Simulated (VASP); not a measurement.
# Si2W (I4/mmm) in VASP: single point with PBE

Aim: the single point of Si2W with PBE.

Everything below comes from runs of VASP 6.6.1. Logs are shortened: lines on timing, memory, paths and dates and some standing lists are left out, and cuts for length are marked.

### Step 1. The cell of the first run

It takes space group I4/mmm (No. 139, tetragonal). The conventional cell has a = 3.229 Å, b = 3.229 Å, c = 7.874 Å, α = 90.00°, β = 90.00°, γ = 90.00°. Si (site symmetry 4mm) has 9 Si at 2.61 to 3.23 Å and 5 W at 2.63 Å within 3.4 Å. Within 3.5 Å of W (site symmetry 4/mmm) lie 10 Si at 2.63 Å and 4 W at 3.23 Å.

### Step 2. Single point, PBE

INCAR reads:

```
ALGO = Fast
EDIFF = 1E-6
ENCUT = 520
GGA = PE
ISIF = 2
ISMEAR = -1
LASPH = T
LCHARG = F
LREAL = F
LWAVE = F
NBANDS = 18
NELM = 80
PREC = Accurate
SIGMA = 0.15
```

KPOINTS reads:

```
k-points
0
Gamma
  18 18 18
```

POSCAR reads:

```
Si2W
1.0
   -1.6143474514      1.6143474514      3.9368916805
    1.6143474514     -1.6143474514      3.9368916805
    1.6143474514      1.6143474514     -3.9368916805
Si W
2 1
Direct
    0.3344393369      0.3344393369      0.0000000000
    0.6655606631      0.6655606631      0.0000000000
    0.0000000000      0.0000000000      0.0000000000
```

Potentials or basis: VASP PAW PBE potentials, release 64 (Si, W_sv).

On the command line:

```bash
$ cat potpaw_PBE.64/Si/POTCAR potpaw_PBE.64/W_sv/POTCAR > POTCAR
$ mpirun -np 1 vasp_std > vasp.out
```

OUTCAR:

```text
EDIFF = 1E-6
   ENCUT = 520
   GGA = PE
   ISIF = 2
   ISMEAR = -1
   LASPH = T
   LREAL = F
   NELM = 80
   PREC = Accurate

 ion  position               nearest neighbor table
   1  0.334  0.334  0.000-   2 2.61   3 2.63   3 2.63   3 2.63   3 2.63   3 2.63   2 2.64   2 2.64
                             2 2.64   2 2.64
   2  0.666  0.666  0.000-   1 2.61   3 2.63   3 2.63   3 2.63   3 2.63   3 2.63   1 2.64   1 2.64
                             1 2.64   1 2.64
   3  0.000  0.000  0.000-   2 2.63   2 2.63   2 2.63   1 2.63   2 2.63   1 2.63   1 2.63   1 2.63
                             1 2.63   2 2.63

  LATTYP: Found a body centered tetragonal cell.
 ALAT       =     3.2286949028
 C/A-ratio  =     2.4386891912

  Lattice vectors:

 A1 = (  -1.6143474514,   1.6143474514,   3.9368916805)
 A2 = (   1.6143474514,  -1.6143474514,   3.9368916805)
 A3 = (   1.6143474514,   1.6143474514,  -3.9368916805)

Analysis of symmetry for initial positions (statically):
=====================================================================
 Subroutine PRICEL returns:
 Original cell was already a primitive cell.

 Routine SETGRP: Setting up the symmetry group for a
 body centered tetragonal supercell.

 Subroutine GETGRP returns: Found 16 space group operations
 (whereof 16 operations were pure point group operations)
 out of a pool of 16 trial point group operations.

The static configuration has the point symmetry D_4h.

Analysis of symmetry for dynamics (positions and initial velocities):
=====================================================================
 Subroutine PRICEL returns:
 Original cell was already a primitive cell.

 Routine SETGRP: Setting up the symmetry group for a
 body centered tetragonal supercell.

 Subroutine GETGRP returns: Found 16 space group operations
 (whereof 16 operations were pure point group operations)
 out of a pool of 16 trial point group operations.

The dynamic configuration has the point symmetry D_4h.

 Subroutine INISYM returns: Found 16 space group operations
 (whereof 16 operations are pure point group operations),
 and found     1 'primitive' translations

----------------------------------------------------------------------------------------

                                     Primitive cell

  volume of cell :      41.0400

  direct lattice vectors                    reciprocal lattice vectors
    -1.614347451  1.614347451  3.936891681     0.000000000  0.309722668  0.127003748
     1.614347451 -1.614347451  3.936891681     0.309722668  0.000000000  0.127003748
     1.614347451  1.614347451 -3.936891681     0.309722668  0.309722668  0.000000000

  length of vectors
     4.550972587  4.550972587  4.550972587     0.334750778  0.334750778  0.438013998

  position of ions in fractional coordinates (direct lattice)
     0.334439337  0.334439337  0.000000000
     0.665560663  0.665560663  0.000000000
     0.000000000  0.000000000  0.000000000

  ion indices of the primitive-cell ions
   primitive index   ion index
                 1           1
                 2           2
                 3           3

----------------------------------------------------------------------------------------

 KPOINTS: k-points

Automatic generation of k-mesh.
 Grid dimensions read from file:
 generate k-points for:   18   18   18

 Generating k-lattice:

  Cartesian coordinates                     Fractional coordinates (reciprocal lattice)
     0.000000000  0.017206815  0.007055764     0.055555556  0.000000000  0.000000000
     0.017206815  0.000000000  0.007055764     0.000000000  0.055555556  0.000000000
     0.017206815  0.017206815  0.000000000     0.000000000  0.000000000  0.055555556

  Length of vectors
     0.018597265  0.018597265  0.024334111

  Shift w.r.t. Gamma in fractional coordinates (k-lattice)
     0.000000000  0.000000000  0.000000000

 Subroutine IBZKPT returns following result:
 ===========================================

 Found    480 irreducible k-points:

 Following reciprocal coordinates:
            Coordinates               Weight
  0.000000  0.000000  0.000000      1.000000
  0.055556 -0.000000  0.000000      8.000000
  0.111111 -0.000000  0.000000      8.000000
  0.166667 -0.000000  0.000000      8.000000
  0.222222  0.000000  0.000000      8.000000
  0.277778 -0.000000  0.000000      8.000000
[... 16 lines left out ...]
 -0.277778  0.055556 -0.000000     16.000000
 -0.222222  0.055556  0.000000     16.000000
 [... further k-points ...]
   k-points           NKPTS =    480   k-points in BZ     NKDIM =    480   number of bands    NBANDS=     18
   number of dos      NEDOS =    301   number of ions     NIONS =      3
   total plane-waves  NPLWV =  46656
   dimension x,y,z NGX =    36 NGY =   36 NGZ =   36
   dimension x,y,z NGXF=    72 NGYF=   72 NGZF=   72
   ions per type =               2   1
   NGX,Y,Z   is equivalent  to a cutoff of  13.15, 13.15, 13.15 a.u.
   NGXF,Y,Z  is equivalent  to a cutoff of  26.30, 26.30, 26.30 a.u.
 SYSTEM =  unknown system
   PREC   = accura    normal or accurate (medium, high low for compatibility)
   ISTART =      0    job   : 0-new  1-cont  2-samecut
   ICHARG =      2    charge: 1-file 2-atom 10-const
   ISPIN  =      1    spin polarized calculation?
   LNONCOLLINEAR =      F non collinear calculations
   LSORBIT =      F    spin-orbit coupling
   LASPH  =      T    aspherical Exc in radial PAW
   ENCUT  =  520.0 eV  38.22 Ry    6.18 a.u.   8.46  8.46  8.46*2*pi/ulx,y,z
   NELM   =     80;   NELMIN=  2; NELMDL= -5     # of ELM steps
   EDIFF  = 0.1E-05   stopping-criterion for ELM
   LREAL  =      F    real-space projection
   EDIFFG = 0.1E-04   stopping-criterion for IOM
   NSW    =      0    number of steps for IOM
   IBRION =     -1    ionic relax: 0-MD 1-quasi-New 2-CG
   NFREE  =      0    steps in history (QN), initial steepest desc. (CG)
   ISIF   =      2    stress and relaxation
   ISYM   =      2    0-nonsym 1-usesym 2-fastsym
   POTIM  = 0.5000    time-step for ionic-motion
   TEBEG  =    0.0;   TEEND  =   0.0 temperature during run
   PSTRESS=    0.0 pullay stress
   NELECT =      22.0000    total number of electrons
   NUPDOWN=      -1.0000    fix difference up-down
   EMIN   =  10.00;   EMAX   =-10.00  energy-range for DOS
   EFERMI =   0.00;   METHOD = LEGACY
   ISMEAR =    -1;   SIGMA  =   0.15  broadening in eV -4-tet -1-fermi 0-gaus
   EFERMI_NEDOS =   21; number of points for ismear=-14 and -15
   IALGO  =     68    algorithm
   IMIX   =      4    mixing-type and parameters
     AMIX     =   0.40;   BMIX     =  1.00
     AMIX_MAG =   1.60;   BMIX_MAG =  1.00
  volume/ion in A,a.u.               =      13.68        92.32
  Fermi-wavevector in a.u.,A,eV,Ry     =   1.329882  2.513113 24.063089  1.768587
  Thomas-Fermi vector in A             =   2.459011
   LORBIT       =      0    0 simple, 1 ext, 2 COOP (PROOUT), +10 PAW based schemes
   GGA     = PE    functional components
   LHFCALC =     F    Hartree Fock is set to
   AEXX    =    0.0000 exact exchange contribution
   IVDW    =     0    specifies the selected vdW correction
   LEPSILON=     F    determine dielectric tensor
   LRPA    =     F    only Hartree local field effects (RPA)
 non-spin polarized calculation
 RMM-DIIS sequential band-by-band and
  energy-cutoff  :      520.00
  volume of cell :       41.04
 maximum number of plane-waves:      1134
 NGX is ok and might be reduce to    36

 number of electron      22.0000000 magnetization

 Free energy of the ion-electron system (eV)
  ---------------------------------------------------
  ext. energy  EPLUGINS =         0.00000000
  ---------------------------------------------------
  free energy    TOTEN  =       -24.82746357 eV

  energy without entropy =      -24.79590659  energy(sigma->0) =      -24.81168508

 E-fermi :  11.7556     XC(G=0): -12.4583

 val. band max:       11.7272150924   @ k =  -0.3889   0.5000   0.3333
 cond. band min:      11.7857780537   @ k =  -0.3889  -0.4444   0.3889
 fundamental gap:      0.0585629613
 Fermi energy:        11.7556148185

 k-point     1 :       0.0000    0.0000    0.0000
  band No.  band energies     occupation
      1     -62.1454      2.00000
      2     -26.3938      2.00000
      3     -26.3760      2.00000
      4     -26.3760      2.00000
      5      -2.2067      2.00000
      6       4.9946      2.00000
[... 10 lines left out ...]
     17      17.3312      0.00000
     18      17.3312      0.00000

 k-point     2 :       0.0556   -0.0000    0.0000
  band No.  band energies     occupation
      1     -62.1452      2.00000
      2     -26.3933      2.00000
      3     -26.3823      2.00000
      4     -26.3754      2.00000
      5      -2.1485      2.00000
      6       4.9977      2.00000
[... 10 lines left out ...]
     17      17.3360      0.00000
     18      17.5594      0.00000

 k-point     3 :       0.1111   -0.0000    0.0000
  band No.  band energies     occupation
      1     -62.1446      2.00000
      2     -26.4003      2.00000
      3     -26.3919      2.00000
      4     -26.3738      2.00000
      5      -1.9750      2.00000
      6       4.9976      2.00000
[... 10 lines left out ...]
     17      17.3943      0.00000
     18      18.1180      0.00000

 k-point     4 :       0.1667   -0.0000    0.0000
  band No.  band energies     occupation
      1     -62.1437      2.00000
      2     -26.4278      2.00000
      3     -26.3899      2.00000
      4     -26.3713      2.00000
      5      -1.6900      2.00000
      6       4.9600      2.00000
[... 10 lines left out ...]
     17      17.6806      0.00000
     18      18.8912      0.00000

 k-point     5 :       0.2222    0.0000    0.0000
  band No.  band energies     occupation
      1     -62.1426      2.00000
      2     -26.4614      2.00000
      3     -26.3873      2.00000
      4     -26.3682      2.00000
      5      -1.2995      2.00000
      6       4.8149      2.00000
[... 10 lines left out ...]
     17      18.2881      0.00000
     18      19.8222      0.00000

 k-point     6 :       0.2778   -0.0000    0.0000
  band No.  band energies     occupation
      1     -62.1413      2.00000
      2     -26.4969      2.00000
      3     -26.3846      2.00000
      4     -26.3650      2.00000
      5      -0.8119      2.00000
      6       4.4833      2.00000
[... 10 lines left out ...]
     17      18.8381      0.00000
     18      20.5839      0.00000

 k-point     7 :       0.3333   -0.0000    0.0000
  band No.  band energies     occupation
      1     -62.1402      2.00000
      2     -26.5300      2.00000
      3     -26.3820      2.00000
      4     -26.3619      2.00000
      5      -0.2379      2.00000
      6       3.9646      2.00000
[... 10 lines left out ...]
     17      18.8297      0.00000
     18      20.4291      0.00000

 k-point     8 :       0.3889   -0.0000    0.0000
  band No.  band energies     occupation
      1     -62.1392      2.00000
      2     -26.5569      2.00000
      3     -26.3799      2.00000
      4     -26.3594      2.00000
      5       0.4090      2.00000
      6       3.3200      2.00000
[... 10 lines left out ...]
     17      18.5779      0.00000
     18      19.3863      0.00000
[... 229 lines left out ...]
     17      18.5300      0.00000
     18      18.6671      0.00000

 k-point    20 :      -0.4444    0.0556    0.0000
  band No.  band energies     occupation
      1     -62.1384      2.00000
      2     -26.5735      2.00000
      3     -26.3777      2.00000
      4     -26.3637      2.00000
      5       1.0576      2.00000
      6       2.7201      2.00000
[... 10 lines left out ...]
     17      18.6339      0.00000
     18      19.1741      0.00000

 k-point    21 :      -0.3889    0.0556   -0.0000
  band No.  band energies     occupation
      1     -62.1390      2.00000
      2     -26.5560      2.00000
      3     -26.3789      2.00000
      4     -26.3653      2.00000
      5       0.3606      2.00000
      6       3.4380      2.00000
[... 10 lines left out ...]
     17      18.7922      0.00000
     18      20.0792      0.00000

 k-point    22 :      -0.3333    0.0556   -0.0000
  band No.  band energies     occupation
      1     -62.1400      2.00000
      2     -26.5292      2.00000
      3     -26.3809      2.00000
      4     -26.3679      2.00000
      5      -0.2768      2.00000
      6       4.1113      2.00000
[... 10 lines left out ...]
     17      18.9508      0.00000
     18      19.8913      0.00000

 k-point    23 :      -0.2778    0.0556   -0.0000
  band No.  band energies     occupation
      1     -62.1411      2.00000
      2     -26.4961      2.00000
      3     -26.3834      2.00000
      4     -26.3710      2.00000
      5      -0.8380      2.00000
      6       4.6960      2.00000
[... 10 lines left out ...]
     17      18.6423      0.00000
     18      19.7500      0.00000

 k-point    24 :      -0.2222    0.0556    0.0000
  band No.  band energies     occupation
      1     -62.1424      2.00000
      2     -26.4607      2.00000
      3     -26.3861      2.00000
      4     -26.3743      2.00000
      5      -1.3104      2.00000
      6       5.0878      2.00000
[... 10 lines left out ...]
     17      17.9525      0.00000
     18      19.8798      0.00000

 [... further k-points ...]
[... 5 lines left out ...]
  --------------------------------------------------------------------------------------
  -------------------------------------------------------------------------------------
  Total        0.0299541      0.0299541      0.0114332      0.0000000      0.0000000     -0.0000000
  in kB        1.1693896      1.1693896      0.4463437      0.0000000      0.0000000     -0.0000000
  external PRESSURE =       0.9283743 kB  Pullay stress =       0.0000000 kB

 VOLUME and BASIS-vectors are now :
 -----------------------------------------------------------------------------
  energy-cutoff  :      520.00
  volume of cell :       41.04
      direct lattice vectors                 reciprocal lattice vectors
    -1.614347451  1.614347451  3.936891681     0.000000000  0.309722668  0.127003748
     1.614347451 -1.614347451  3.936891681     0.309722668  0.000000000  0.127003748
     1.614347451  1.614347451 -3.936891681     0.309722668  0.309722668  0.000000000

 POSITION                                       TOTAL-FORCE (eV/Angst)
 -----------------------------------------------------------------------------------
      0.00000      0.00000      2.63330         0.000000      0.000000     -0.003118
      0.00000      0.00000      5.24048        -0.000000     -0.000000      0.003118
      0.00000      0.00000      0.00000         0.000000      0.000000     -0.000000
 -----------------------------------------------------------------------------------
    total drift:                               -0.000000      0.000000      0.000000

  FREE ENERGIE OF THE ION-ELECTRON SYSTEM (eV)
  ---------------------------------------------------
  free  energy   TOTEN  =       -24.8274635694 eV

  energy  without entropy=      -24.7959065894  energy(sigma->0) =      -24.81168508
```

Run time: 11 min. Hardware: 1 thread of Oxide Virtual Turin-like, shared host; peak memory 0.44 GiB.

What came out:

```yaml
Free_energy: -24.8275 eV
Pressure: 0.1 GPa
Largest_force: 0.003 eV/Å
Band_gap_on_the_k_mesh: zero (bands 11 and 12 overlap by 1.26 eV)
```

Forces in eV/Å, atoms in the order of the input:
```
Si   0.000  0.000 -0.003
Si   0.000  0.000  0.003
W    0.000  0.000  0.000
```

Caveat: spin-orbit coupling is left out, which moves the levels of the heavy elements.

The gap in the log of VASP goes by the Fermi energy; the results here count the filled bands.